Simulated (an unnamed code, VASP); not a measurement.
**SnTeS: VASP beside the unnamed code**

File INCAR:

```
PREC = Accurate
ENCUT = 520
EDIFF = 1E-7
ISMEAR = -1
SIGMA = 0.02
LREAL = F
LASPH = T
NELM = 100
ALGO = Normal
ISIF = 2
LWAVE = F
LCHARG = F
LDIPOL = T
IDIPOL = 3
DIPOL = 0.5 0.5 0.282
GGA = PE
NBANDS = 20
```

KPOINTS

```
regular mesh
0
Gamma
  12 12 1
```

Contents of POSCAR:

```
SnTeS
1.0
    3.6571900429      0.0000000000      0.0000000000
   -1.8285950215      3.1672194837      0.0000000000
    0.0000000000      0.0000000000     31.9115607292
Sn S Te
1 1 1
Direct
    0.3333333333      0.6666666667      0.2908478678
    0.6666666667      0.3333333333      0.3383757723
    0.6666666667      0.3333333333      0.2168647173
```

Input for the unnamed code:

```yaml
crystal:
  lattice:
    - [3.6571900429, 0.0, 0.0]
    - [-1.8285950215, 3.1672194837, 0.0]
    - [0.0, 0.0, 31.9115607292]
  atoms:
    - { symbol: Sn, position: [0.3333333333, 0.6666666667, 0.2908478678] }
    - { symbol: S, position: [0.6666666667, 0.3333333333, 0.3383757723] }
    - { symbol: Te, position: [0.6666666667, 0.3333333333, 0.2168647173] }
  periodic: [true, true, false]
kpoints:
  mp_grid: { grid: [12, 12, 1] }
  band_path:
    path:
      - [0, 0, 0]
      - [0.5, 0, 0]
      - [0.3333333333333, 0.3333333333333, 0]
      - [0, 0, 0]
    npoints: 10
hamiltonian:
  xc: pbe
scf:
  occupations: { method: fermi_dirac, width: 0.02 }
  n_extra_bands: 4
output:
  forces: true
  stress: true
  eigenvalues: true
```

Alike in both runs: task single point; functional PBE; k mesh 12 × 12 × 1; occupations fermi-dirac, width 0.02 eV; no spin polarisation.

|  | VASP | unnamed code |
| --- | --- | --- |
| version | VASP 6.6.1 | unnamed code |
| potentials or method | VASP PAW PBE potentials, release 64 (Sn_d, S, Te) | plane waves, PAW |
| plane-wave cutoff (eV) | 520 | 420 |
| valence electrons in the cell | 26 | 36 |

```tsv
	VASP	unnamed code	unnamed code less VASP
rms of the force components (eV/Å)	0.118	0.118	+0.0007
```

Atom by atom the forces differ by 0.001 eV/Å (rms over components). With one functional, cell and mesh, what is left measures potentials, basis and numerics. VASP's potentials hold 26 valence electrons a cell and the unnamed code's 36, so a difference there can come from the potentials and not from the codes.

Neither program's run includes spin-orbit coupling.

How long it took:

|  | VASP | unnamed code |
| --- | --- | --- |
| wall time | not given | 7.9 s |
| run on | 1 core | 4 threads |
| processor | Intel Xeon Platinum 8488C (Sapphire Rapids) | Intel Xeon Platinum 8488C (Sapphire Rapids) |
| launch command | `mpirun -np 1 vasp_std > vasp.out` | `dft run input.yaml --threads 4 --pin off --max-ram 5529MiB --backend cpu --events-out ev --progress --plain --runs-dir out` |

Each time is that of a single run on a host shared with other jobs, which can slow it. A time includes anything else that the run computed. The unnamed code was a development build. These times show the scale of the cost.
